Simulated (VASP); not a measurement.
Write the native input for VASP 6.6.1 that does the following.

- Task: electric field gradients
- Functional: PBE
- Potentials or basis: VASP PAW PBE potentials, release 64 (Cd)
- Cutoff: 520 eV
- k mesh: 9 × 9 × 9
- Occupations: fermi-dirac, width 0.08 eV
- Spin: no spin polarisation
- Dipole correction: no
- Further INCAR settings: ALGO = Normal; EDIFF = 1e-08; NBANDS = 19

The structure of Cd lies in POSCAR:

```
Cd
1.0
    0.0000000000      3.3399999803      3.3399999803
    3.3399999803      0.0000000000      3.3399999803
    3.3399999803      3.3399999803      0.0000000000
Cd
2
Direct
    0.0000000000      0.0000000000      0.0000000000
    0.2500000000      0.2500000000      0.2500000000
```

These files were run (other wordings do the same):

INCAR

```
SYSTEM = Cd
  PREC = Accurate
  ENCUT = 520
  EDIFF = 1E-8
  ISMEAR = -1
  SIGMA = 0.08
  LREAL = .FALSE.
  LASPH = .TRUE.
  NELM = 80
  ALGO = Normal
  ISIF = 2
  LWAVE = .FALSE.
  LCHARG = .FALSE.
  GGA = PE
  LEFG = .TRUE.
  NBANDS = 19
```

KPOINTS

```
Automatic mesh
0
G
  9 9 9
  0 0 0
```

Potentials or basis: VASP PAW PBE potentials, release 64 (Cd).

Launch:

```console
$ cat potpaw_PBE.64/Cd/POTCAR > POTCAR
$ mpirun -np 1 vasp_std > vasp.out
```

It gave:

```
Pressure               : 0.1 GPa
Band gap on the k mesh : zero (band 12 reaches 4.36 eV, above the bottom of band 13 at -0.29 eV)
```

Caveat: without QUAD_EFG the Cq values of the log hold for a quadrupole moment of 1 mb, not for the nuclei.

Wall time 37 s on 1 thread of Intel(R) Xeon(R) Platinum 8488C (Sapphire Rapids) (shared host), peak memory 0.21 GiB.
